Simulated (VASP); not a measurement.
Input of a VASP 6.6.1 run:

INCAR

```
PREC     = Accurate       # precision mode
ENCUT    = 520            # plane-wave cutoff, eV
EDIFF    = 1E-6           # SCF threshold, eV
ISMEAR   = 0              # smearing method
SIGMA    = 0.05           # smearing width, eV
LREAL    = Auto         
LASPH    = True           # aspherical terms in the spheres
NELM     = 200            # most SCF steps
ALGO     = Normal         # electronic algorithm
ISIF     = 2              # what is computed and relaxed
LWAVE    = False          # write WAVECAR
LCHARG   = False          # write CHGCAR
ISPIN    = 2              # spin polarisation
MAGMOM   = 0.2 0 0 0 0 0 0 0.2 0 0.2 0 0.2 0 0 0 0 0 0 0 0 0 0 0 0 0 0 0 0 0 0 0 0 0 0 0 0 0 0 0 0 0 0 0 0 0 0 0 # initial moments
LORBIT   = 11             # projections on sites
LMAXMIX  = 4              # l up to which the mixer works
GGA      = PE             # functional
NBANDS   = 206            # bands
NELECT   = 344.0        
GGA_COMPAT= False        
NCORE    = 4
```

File KPOINTS:

```
Automatic mesh
0
Gamma
  2 2 1
```

Contents of POSCAR:

```
Hf16O31
1.0
    3.5580190000     -3.5580190000     -5.1718610000
    3.5580190000     -3.5580190000      5.1718610000
   -7.1160390000     -7.1160390000      0.0000000000
Hf O
16 31
Direct
    0.7335559924      0.2488050021      0.7562607082
    0.2532722213      0.7484355585      0.7498938947
    0.5001161417      0.0010086667      0.5010791068
   -0.0012398809      0.4950783043      0.4991217151
    0.2540980248      0.7503358483      0.2501113013
    0.7483184238      0.2491072984      0.2481389361
    0.0007334895      0.4959342239     -0.0007304819
    0.5005897025      0.0154941972     -0.0069902742
   -0.0000058229     -0.0018331537      0.0003421280
    0.4994258376      0.5054125093      0.0021569305
    0.7510593497      0.7493717443      0.7489112460
    0.2438371088      0.2498253168      0.7469449461
    0.5010011433      0.5015113094      0.5005962394
   -0.0001671418     -0.0032501692      0.4985322616
    0.2478052888      0.2481799310      0.2485873767
    0.7524559916      0.7494305662      0.2507445067
    0.0237706559      0.7256887038      0.8746809746
    0.2749944429      0.9755848450      0.6269849498
    0.7750196679      0.4748447862      0.6245503080
    0.0249951479      0.7241690675      0.3746203421
    0.5236028225      0.2254688108      0.3744420057
    0.7736321102      0.4741746619      0.1222478932
    0.2743430378      0.9740788718      0.1247188530
    0.7157039265      0.5185630111      0.8702904133
    0.2309485960      0.0338662992      0.8790836800
    0.4785618189      0.2774406219      0.6315634010
    0.9757491862      0.7749376197      0.6254139455
    0.2265596408      0.0235670673      0.3750304460
    0.7256334775      0.5226028975      0.3741870608
    0.9742251984      0.7734708710      0.1238650054
    0.4716149379      0.2705012843      0.1172887590
    0.9734619836      0.2774338888      0.8678330988
    0.4717627140      0.7756663303      0.8813792122
    0.7251471918      0.0247205874      0.6258242723
    0.2254875318      0.5264847024      0.6244034868
    0.4740439549      0.7719592461      0.3827087282
    0.9773479016      0.2752140842      0.3664921489
    0.2227593882      0.5237477703      0.1246885686
    0.7245436703      0.0239861677      0.1235091552
    0.7683322007      0.9808125989      0.8747038495
    0.2799692254      0.4691997974      0.8745794914
    0.5226671981      0.7240000556      0.6302479405
    0.0312015854      0.2279825088      0.6130957065
    0.2768404546      0.4725153692      0.3745001675
    0.7730515687      0.9762326623      0.3746383590
    0.0251779261      0.2265212049      0.1190143459
    0.5212507077      0.7179565056      0.1361360328
```

Potentials or basis: VASP PAW PBE potentials, release 64 (Hf_pv, O).

Run with:

```sh
$ cat potpaw_PBE.64/Hf_pv/POTCAR potpaw_PBE.64/O/POTCAR > POTCAR
$ mpirun -np 4 vasp_std > vasp.out
```

(1) What does it give for the largest force?

(2) Estimate the net moment.

Answers

(1) 5.206 eV/Å.

(2) 0.00 μB per cell.

Caveat: the k points lie up to 0.62 Å⁻¹ apart; the cell carries a net charge on a neutralising background, which shifts energy and pressure.

Run time: the PBE single point behind this (47 atoms in its input) needed 4.9 min (wall time) on 4 MPI ranks of AMD EPYC 9R45 (Zen 5). The host was shared with other jobs.
